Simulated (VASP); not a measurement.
# SnSe2 in VASP: further runs

Runs on SnSe2. Level: PBE+D3(BJ). Tasks: single point.

Program: VASP 6.6.1. These are calculated values, not measurements. Logs are shortened: lines on timing, memory, paths and dates and some standing lists are left out, and cuts for length are marked.

## 1. The cell of the first run

The cell holds a slab with vacuum, 3 atoms: a = 3.596 Å, b = 3.596 Å, c = 32.374 Å, α = 90.00°, β = 90.00°, γ = 120.00°.

## 2. Single point, PBE+D3(BJ)

INCAR

```
SYSTEM = SnSe2
ALGO = Normal ; DIPOL = 0.5 0.5 0.500
EDIFF = 1E-6 ; ENCUT = 400
GGA = PE ; GGA_COMPAT = .FALSE.
IDIPOL = 3 ; ISIF = 2
ISMEAR = 0 ; IVDW = 12
LASPH = .TRUE. ; LCHARG = .FALSE.
LDIPOL = .TRUE. ; LREAL = .FALSE.
LWAVE = .FALSE. ; NBANDS = 20
NELM = 120 ; NELMDL = -8
PREC = Accurate ; SIGMA = 0.02
```

KPOINTS

```
k-points
0
G
  9 9 1
  0 0 0
```

POSCAR

```
SnSe2
1.0
    3.5960000000      0.0000000000      0.0000000000
   -1.7980000000      3.1142273520      0.0000000000
    0.0000000000      0.0000000000     32.3737046298
Se Sn
2 1
Direct
    0.6666666667      0.3333333333      0.4544228868
    0.3333333333      0.6666666667      0.5455771132
    0.0000000000      0.0000000000      0.5000000000
```

Potentials or basis: VASP PAW PBE potentials, release 64 (Se, Sn_d).

Command:

```console
$ cat potpaw_PBE.64/Se/POTCAR potpaw_PBE.64/Sn_d/POTCAR > POTCAR
$ mpirun -np 1 vasp_std > vasp.out
```

OUTCAR:

```text
SYSTEM = SnSe2
   EDIFF = 1E-6
   ENCUT = 400
   GGA = PE
   ISIF = 2
   ISMEAR = 0
   IVDW = 12
   LASPH = .TRUE.
   LREAL = .FALSE.
   NELM = 120
   NELMDL = -8
   PREC = Accurate
 IVDW          = 12

 ion  position               nearest neighbor table
   1  0.667  0.333  0.454-   3 2.55   3 2.55   3 2.55
   2  0.333  0.667  0.546-   3 2.55   3 2.55   3 2.55
   3  0.000  0.000  0.500-   1 2.55   2 2.55   2 2.55   1 2.55   1 2.55   2 2.55

  LATTYP: Found a hexagonal cell.
 ALAT       =     3.5960000000
 C/A-ratio  =     9.0026987291

  Lattice vectors:

 A1 = (   3.5960000000,   0.0000000000,   0.0000000000)
 A2 = (  -1.7980000000,   3.1142273520,   0.0000000000)
 A3 = (   0.0000000000,   0.0000000000,  32.3737046298)

Analysis of symmetry for initial positions (statically):
=====================================================================
 Subroutine PRICEL returns:
 Original cell was already a primitive cell.

 Routine SETGRP: Setting up the symmetry group for a
 hexagonal supercell.

 Subroutine GETGRP returns: Found 12 space group operations
 (whereof 12 operations were pure point group operations)
 out of a pool of 24 trial point group operations.

The static configuration has the point symmetry D_3d.

Analysis of symmetry for dynamics (positions and initial velocities):
=====================================================================
 Subroutine PRICEL returns:
 Original cell was already a primitive cell.

 Routine SETGRP: Setting up the symmetry group for a
 hexagonal supercell.

 Subroutine GETGRP returns: Found 12 space group operations
 (whereof 12 operations were pure point group operations)
 out of a pool of 24 trial point group operations.

The dynamic configuration has the point symmetry D_3d.

 Subroutine INISYM returns: Found 12 space group operations
 (whereof 12 operations are pure point group operations),
 and found     1 'primitive' translations

----------------------------------------------------------------------------------------

                                     Primitive cell

  volume of cell :     362.5454

  direct lattice vectors                    reciprocal lattice vectors
     3.596000000  0.000000000  0.000000000     0.278086763  0.160553468  0.000000000
    -1.798000000  3.114227352  0.000000000     0.000000000  0.321106935  0.000000000
     0.000000000  0.000000000 32.373704630     0.000000000  0.000000000  0.030889267

  length of vectors
     3.596000000  3.596000000 32.373704630     0.321106935  0.321106935  0.030889267

  position of ions in fractional coordinates (direct lattice)
     0.666666667  0.333333333  0.454422887
     0.333333333  0.666666667  0.545577113
     0.000000000  0.000000000  0.500000000

  ion indices of the primitive-cell ions
   primitive index   ion index
                 1           1
                 2           2
                 3           3

----------------------------------------------------------------------------------------

 KPOINTS: k-points

Automatic generation of k-mesh.
 Grid dimensions read from file:
 generate k-points for:    9    9    1

 Generating k-lattice:

  Cartesian coordinates                     Fractional coordinates (reciprocal lattice)
     0.030898529  0.017839274  0.000000000     0.111111111 -0.000000000  0.000000000
     0.000000000  0.035678548  0.000000000     0.000000000  0.111111111  0.000000000
     0.000000000  0.000000000  0.030889267     0.000000000  0.000000000  1.000000000

  Length of vectors
     0.035678548  0.035678548  0.030889267

  Shift w.r.t. Gamma in fractional coordinates (k-lattice)
     0.000000000  0.000000000  0.000000000

 Subroutine IBZKPT returns following result:
 ===========================================

 Found     12 irreducible k-points:

 Following reciprocal coordinates:
            Coordinates               Weight
  0.000000  0.000000  0.000000      1.000000
  0.111111 -0.000000  0.000000      6.000000
  0.222222  0.000000  0.000000      6.000000
  0.333333 -0.000000  0.000000      6.000000
  0.444444  0.000000  0.000000      6.000000
  0.111111  0.111111  0.000000      6.000000
  0.222222  0.111111  0.000000     12.000000
  0.333333  0.111111  0.000000     12.000000
  0.444444  0.111111  0.000000      6.000000
  0.222222  0.222222  0.000000      6.000000
  0.333333  0.222222  0.000000     12.000000
  0.333333  0.333333  0.000000      2.000000
   k-points           NKPTS =     12   k-points in BZ     NKDIM =     12   number of bands    NBANDS=     20
   number of dos      NEDOS =    301   number of ions     NIONS =      3
   total plane-waves  NPLWV = 124416
   dimension x,y,z NGX =    24 NGY =   24 NGZ =  216
   dimension x,y,z NGXF=    48 NGYF=   48 NGZF=  432
   ions per type =               2   1
   NGX,Y,Z   is equivalent  to a cutoff of  11.10, 11.10, 11.09 a.u.
   NGXF,Y,Z  is equivalent  to a cutoff of  22.19, 22.19, 22.18 a.u.
 SYSTEM =  SnSe2
   PREC   = accura    normal or accurate (medium, high low for compatibility)
   ISTART =      0    job   : 0-new  1-cont  2-samecut
   ICHARG =      2    charge: 1-file 2-atom 10-const
   ISPIN  =      1    spin polarized calculation?
   LNONCOLLINEAR =      F non collinear calculations
   LSORBIT =      F    spin-orbit coupling
   LASPH  =      T    aspherical Exc in radial PAW
   ENCUT  =  400.0 eV  29.40 Ry    5.42 a.u.   5.86  5.86 52.79*2*pi/ulx,y,z
   NELM   =    120;   NELMIN=  2; NELMDL= -8     # of ELM steps
   EDIFF  = 0.1E-05   stopping-criterion for ELM
   LREAL  =      F    real-space projection
[... 7 lines left out ...]
   TEBEG  =    0.0;   TEEND  =   0.0 temperature during run
   PSTRESS=    0.0 pullay stress
   NELECT =      26.0000    total number of electrons
   NUPDOWN=      -1.0000    fix difference up-down
   EMIN   =  10.00;   EMAX   =-10.00  energy-range for DOS
   EFERMI =   0.00;   METHOD = LEGACY
   ISMEAR =     0;   SIGMA  =   0.02  broadening in eV -4-tet -1-fermi 0-gaus
   EFERMI_NEDOS =   21; number of points for ismear=-14 and -15
   IALGO  =     38    algorithm
   IMIX   =      4    mixing-type and parameters
     AMIX     =   0.40;   BMIX     =  1.00
     AMIX_MAG =   1.60;   BMIX_MAG =  1.00
  volume/ion in A,a.u.               =     120.85       815.53
  Fermi-wavevector in a.u.,A,eV,Ry     =   0.680161  1.285318  6.294316  0.462619
  Thomas-Fermi vector in A             =   1.758571
   LORBIT       =      0    0 simple, 1 ext, 2 COOP (PROOUT), +10 PAW based schemes
   GGA     = PE    functional components
   LHFCALC =     F    Hartree Fock is set to
   AEXX    =    0.0000 exact exchange contribution
   IVDW    =    12    specifies the selected vdW correction
   LEPSILON=     F    determine dielectric tensor
   LRPA    =     F    only Hartree local field effects (RPA)
 non-spin polarized calculation
 Gauss-broadening in eV      SIGMA  =   0.02
  energy-cutoff  :      400.00
  volume of cell :      362.55
 maximum number of plane-waves:      6634
 NGX is ok and might be reduce to    24

 number of electron      25.9999996 magnetization

 dipolmoment           0.000000      0.000000     -0.000000 electrons x Angstroem

 Free energy of the ion-electron system (eV)
  ---------------------------------------------------
  ext. energy  EPLUGINS =         0.00000000
  ---------------------------------------------------
  free energy    TOTEN  =       -10.94694165 eV

  energy without entropy =      -10.94694165  energy(sigma->0) =      -10.94694165

 E-fermi :  -3.5398     XC(G=0):  -2.2076

 val. band max:       -3.6626059215   @ k =   0.1111  -0.0000   0.0000
 cond. band min:      -2.5436057276   @ k =   0.4444   0.0000   0.0000
 fundamental gap:      1.1190001940
 Fermi energy:        -3.5397940865

 k-point     1 :       0.0000    0.0000    0.0000
  band No.  band energies     occupation
      1     -25.1027      2.00000
      2     -25.1027      2.00000
      3     -25.0221      2.00000
      4     -24.9952      2.00000
      5     -24.9952      2.00000
      6     -18.7188      2.00000
[... 12 lines left out ...]
     19       1.7340      0.00000
     20       2.1832      0.00000

 k-point     2 :       0.1111   -0.0000    0.0000
  band No.  band energies     occupation
      1     -25.1153      2.00000
      2     -25.0943      2.00000
      3     -25.0152      2.00000
      4     -25.0012      2.00000
      5     -24.9939      2.00000
      6     -18.5626      2.00000
[... 12 lines left out ...]
     19       2.1615      0.00000
     20       2.4122      0.00000

 k-point     3 :       0.2222    0.0000    0.0000
  band No.  band energies     occupation
      1     -25.1504      2.00000
      2     -25.0769      2.00000
      3     -25.0189      2.00000
      4     -24.9919      2.00000
      5     -24.9868      2.00000
      6     -18.1052      2.00000
[... 12 lines left out ...]
     19       2.8828      0.00000
     20       2.9579      0.00000

 k-point     4 :       0.3333   -0.0000    0.0000
  band No.  band energies     occupation
      1     -25.1929      2.00000
      2     -25.0653      2.00000
      3     -25.0333      2.00000
      4     -24.9703      2.00000
      5     -24.9683      2.00000
      6     -17.4018      2.00000
[... 153 lines left out ...]
 k-point    11 :       0.3333    0.2222    0.0000
  band No.  band energies     occupation
      1     -25.1826      2.00000
      2     -25.1056      2.00000
      3     -25.0173      2.00000
      4     -24.9790      2.00000
      5     -24.9527      2.00000
      6     -16.3066      2.00000
[... 12 lines left out ...]
     19       4.8684      0.00000
     20       5.1301      0.00000

 k-point    12 :       0.3333    0.3333    0.0000
  band No.  band energies     occupation
      1     -25.1464      2.00000
      2     -25.1464      2.00000
      3     -24.9949      2.00000
      4     -24.9949      2.00000
      5     -24.9566      2.00000
      6     -15.8265      2.00000
[... 12 lines left out ...]
     19       5.3159      0.00000
     20       5.3159      0.00000

------------------------ aborting loop because EDIFF is reached ----------------------------------------

 vacuum level on the upper side and lower side of the slab       (xc-potential included)        -0.008        -0.008

 Edisp (eV)   -0.88328

 E8    (eV) :    -0.4120

  FORCE on cell =-STRESS in cart. coord.  units (eV):
  Direction    XX          YY          ZZ          XY          YZ          ZX
  --------------------------------------------------------------------------------------
  -------------------------------------------------------------------------------------
  Total       8.37912     8.37912     8.05838     0.00000     0.00000    -0.00000
  in kB      37.02938    37.02938    35.61197     0.00000     0.00000    -0.00000
  external pressure =       36.56 kB  Pullay stress =        0.00 kB

 VOLUME and BASIS-vectors are now :
 -----------------------------------------------------------------------------
  energy-cutoff  :      400.00
  volume of cell :      362.55
      direct lattice vectors                 reciprocal lattice vectors
     3.596000000  0.000000000  0.000000000     0.278086763  0.160553468  0.000000000
    -1.798000000  3.114227352  0.000000000     0.000000000  0.321106935  0.000000000
     0.000000000  0.000000000 32.373704630     0.000000000  0.000000000  0.030889267

 POSITION                                       TOTAL-FORCE (eV/Angst)
 -----------------------------------------------------------------------------------
      1.79800      1.03808     14.71135        -0.000000      0.000000     -2.740191
     -0.00000      2.07615     17.66235         0.000000      0.000000      2.740191
      0.00000      0.00000     16.18685         0.000000      0.000000     -0.000000
 -----------------------------------------------------------------------------------
    total drift:                                0.000000      0.000000      0.000000

  FREE ENERGIE OF THE ION-ELECTRON SYSTEM (eV)
  ---------------------------------------------------
  free  energy   TOTEN  =       -11.8302241271 eV

  energy  without entropy=      -11.8302241271  energy(sigma->0) =      -11.83022413

 vacuum level on the upper side and lower side of the slab         2.114         2.114
```

It took 71 s on 1 thread of Intel Xeon 8481C, shared host; peak memory 0.37 GiB.

Results:

| Item | Value |
| --- | --- |
| Free energy | -11.8302 eV |
| Largest force | 2.740 eV/Å |
| Band gap on the k mesh | 1.12 eV (least direct gap 1.53 eV) |
| Dispersion energy per atom | -0.294 eV |

Forces in eV/Å, atoms in the order of the input:
```
Se   0.000  0.000 -2.740
Se   0.000  0.000  2.740
Sn   0.000  0.000  0.000
```

Caveat: spin-orbit coupling is left out, which moves the levels of the heavy elements.

## 3. Single point, PBE+D3(BJ)

This run uses another cell than the first one.

INCAR

```
PREC     = Accurate       # precision mode
ENCUT    = 400            # plane-wave cutoff, eV
EDIFF    = 1E-6           # SCF threshold, eV
ISMEAR   = 0              # smearing method
SIGMA    = 0.02           # smearing width, eV
LREAL    = False          # projectors in reciprocal space
LASPH    = True           # aspherical terms in the spheres
NELM     = 120            # most SCF steps
ALGO     = Normal         # electronic algorithm
ISIF     = 2              # what is computed and relaxed
LWAVE    = False          # write WAVECAR
LCHARG   = True           # write CHGCAR
LDIPOL   = True         
IDIPOL   = 3            
DIPOL    = 0.5 0.5 0.500
GGA      = PE             # functional
IVDW     = 12             # dispersion correction
LELF     = True           # ELF
LVHAR    = True         
LVACPOTAV= True         
NBANDS   = 20             # bands
GGA_COMPAT= False        
NELMDL   = -8
```

KPOINTS

```
regular mesh
0
Gamma
  9 9 1
```

POSCAR

```
SnSe2
1.0
    3.8250000000      0.0000000000      0.0000000000
   -1.9125000000      3.3125471695      0.0000000000
    0.0000000000      0.0000000000     32.3737046298
Se Sn
2 1
Direct
    0.6666666667      0.3333333333      0.4505617285
    0.3333333333      0.6666666667      0.5494382715
    0.0000000000      0.0000000000      0.5000000000
```

Potentials or basis: VASP PAW PBE potentials, release 64 (Se, Sn_d).

Command:

```console
$ cat potpaw_PBE.64/Se/POTCAR potpaw_PBE.64/Sn_d/POTCAR > POTCAR
$ mpirun -np 1 vasp_std > vasp.out
```

OUTCAR:

```text
PREC = Accurate
   ENCUT = 400
   EDIFF = 1E-6
   ISMEAR = 0
   LREAL = False
   LASPH = True
   NELM = 120
   ISIF = 2
   GGA = PE
   IVDW = 12
   NELMDL = -8
 IVDW          = 12

 ion  position               nearest neighbor table
   1  0.667  0.333  0.451-   3 2.73   3 2.73   3 2.73
   2  0.333  0.667  0.549-   3 2.73   3 2.73   3 2.73
   3  0.000  0.000  0.500-   1 2.73   2 2.73   1 2.73   2 2.73   1 2.73   2 2.73

  LATTYP: Found a hexagonal cell.
 ALAT       =     3.8250000000
 C/A-ratio  =     8.4637136287

  Lattice vectors:

 A1 = (   3.8250000000,   0.0000000000,   0.0000000000)
[... 464 lines left out ...]
  --------------------------------------------------------------------------------------
  -------------------------------------------------------------------------------------
  Total      -0.00184    -0.00184     0.01189     0.00000     0.00000     0.00000
  in kB      -0.00719    -0.00719     0.04643     0.00000     0.00000     0.00000
  external pressure =        0.01 kB  Pullay stress =        0.00 kB

 VOLUME and BASIS-vectors are now :
 -----------------------------------------------------------------------------
  energy-cutoff  :      400.00
  volume of cell :      410.19
      direct lattice vectors                 reciprocal lattice vectors
     3.825000000  0.000000000  0.000000000     0.261437908  0.150941247  0.000000000
    -1.912500000  3.312547170  0.000000000     0.000000000  0.301882494  0.000000000
     0.000000000  0.000000000 32.373704630     0.000000000  0.000000000  0.030889267

 POSITION                                       TOTAL-FORCE (eV/Angst)
 -----------------------------------------------------------------------------------
      1.91250      1.10418     14.58635         0.000000      0.000000     -0.012156
     -0.00000      2.20836     17.78735        -0.000000     -0.000000      0.012156
      0.00000      0.00000     16.18685         0.000000      0.000000      0.000000
 -----------------------------------------------------------------------------------
    total drift:                                0.000000     -0.000000      0.000000

  FREE ENERGIE OF THE ION-ELECTRON SYSTEM (eV)
  ---------------------------------------------------
  free  energy   TOTEN  =       -12.6111437213 eV

  energy  without entropy=      -12.6111437213  energy(sigma->0) =      -12.61114372

 vacuum level on the upper side and lower side of the slab         1.893         1.893
```

stdout:

```text
POSCAR found type information on POSCAR SeSn
 POSCAR found :  2 types and       3 ions
 scaLAPACK will be used
 LDA part: xc-table for (Slater+PW92), standard interpolation
 POSCAR, INCAR and KPOINTS ok, starting setup
 FFT: planning ... GRIDC
 FFT: planning ... GRID_SOFT
 FFT: planning ... GRID
 WAVECAR not read
 entering main loop
```

It took 3.6 min on 1 thread of Intel Xeon (Emerald Rapids), shared host; peak memory 0.4 GiB.

What came out:

```yaml
Free_energy: -12.6111 eV
Largest_force: 0.012 eV/Å
Band_gap_on_the_k_mesh: 0.82 eV (least direct gap 1.16 eV)
Dispersion_energy_per_atom: -0.252 eV
Ionisation_potential_of_the_upper_face: 5.96 eV
```

Forces on the atoms (eV/Å):
```
Se   0.000  0.000 -0.012
Se   0.000  0.000  0.012
Sn   0.000  0.000  0.000
```

Levels at points of the mesh, in eV from the valence-band top:
| k point | band 10 | band 11 | band 12 | band 13 | band 14 | band 15 | band 16 | band 17 |
| --- | --- | --- | --- | --- | --- | --- | --- | --- |
| (0.00, 0.00, 0.00) | -0.46 | -0.46 | -0.07 | -0.07 | 1.59 | 3.11 | 4.62 | 4.62 |

Caveat: spin-orbit coupling is left out, which moves the levels of the heavy elements.

## 4. Single point, PBE+D3(BJ)

This run uses another cell than the first one.

INCAR

```
SYSTEM = SnSe2
PREC     = Accurate       ! precision mode
ENCUT    = 400            ! plane-wave cutoff, eV
EDIFF    = 1E-6           ! SCF threshold, eV
ISMEAR   = 0              ! smearing method
SIGMA    = 0.02           ! smearing width, eV
LREAL    = .FALSE.        ! projectors in reciprocal space
LASPH    = .TRUE.         ! aspherical terms in the spheres
NELM     = 120            ! most SCF steps
ALGO     = Normal         ! electronic algorithm
ISIF     = 2              ! what is computed and relaxed
LWAVE    = .FALSE.        ! write WAVECAR
LCHARG   = .FALSE.        ! write CHGCAR
LDIPOL   = .TRUE.       
IDIPOL   = 3            
DIPOL    = 0.5 0.5 0.500
GGA      = PE             ! functional
IVDW     = 12             ! dispersion correction
NBANDS   = 20             ! bands
GGA_COMPAT= .FALSE.      
NELMDL   = -8
```

KPOINTS

```
regular mesh
0
G
  9 9 1
  0 0 0
```

POSCAR

```
SnSe2
1.0
    4.0550000000      0.0000000000      0.0000000000
   -2.0275000000      3.5117330123      0.0000000000
    0.0000000000      0.0000000000     32.3737046298
Se Sn
2 1
Direct
    0.6666666667      0.3333333333      0.4531409822
    0.3333333333      0.6666666667      0.5468590178
    0.0000000000      0.0000000000      0.5000000000
```

Command:

```console
$ cat potpaw_PBE.64/Se/POTCAR potpaw_PBE.64/Sn_d/POTCAR > POTCAR
$ mpirun -np 1 vasp_std > vasp.out
```

Run time: 3.5 min. Hardware: 1 thread of Intel Xeon 8481C, shared host; peak memory 0.45 GiB.

Results (log left out):

| Quantity | Value |
| --- | --- |
| Free energy | -12.4205 eV |
| Largest force | 0.059 eV/Å |
| Band gap on the k mesh | 1.00 eV (least direct gap 1.16 eV) |
| Dispersion energy per atom | -0.226 eV |

Forces in eV/Å, atoms in the order of the input:
```
Se   0.000  0.000 -0.059
Se   0.000  0.000  0.059
Sn   0.000  0.000  0.000
```

Levels at points of the mesh, in eV from the valence-band top:
```csv
k point,band 9,band 10,band 11,band 12,band 13,band 14,band 15,band 16,band 17,band 18
"(0.00, 0.00, 0.00)",-0.56,-0.56,-0.34,-0.19,-0.19,1.14,2.73,4.37,4.37,5.94
```

Caveat: spin-orbit coupling is left out, which moves the levels of the heavy elements.

## 5. Summary

```csv
cell,gap on the mesh (eV),largest force (eV/Å)
"a = 3.596, b = 3.596, c = 32.374 Å, angles 90.0, 90.0, 120.0°, 3 atoms, atomic positions A",1.12,2.74
"a = 3.825, b = 3.825, c = 32.374 Å, angles 90.0, 90.0, 120.0°, 3 atoms, atomic positions B",0.82,0.01
"a = 4.055, b = 4.055, c = 32.374 Å, angles 90.0, 90.0, 120.0°, 3 atoms, atomic positions C",1.00,0.06
```

Alike in all rows: task single point; level PBE+D3(BJ); potentials or basis VASP PAW PBE potentials, release 64 (Se, Sn_d); no spin polarisation; k mesh 9 × 9 × 1; cutoff (eV) 400; smearing gaussian 0.02 eV.

Caveats: spin-orbit coupling is left out, which moves the levels of the heavy elements.

Total energies depend on the potentials used, so only differences within one code and one set of settings carry meaning.
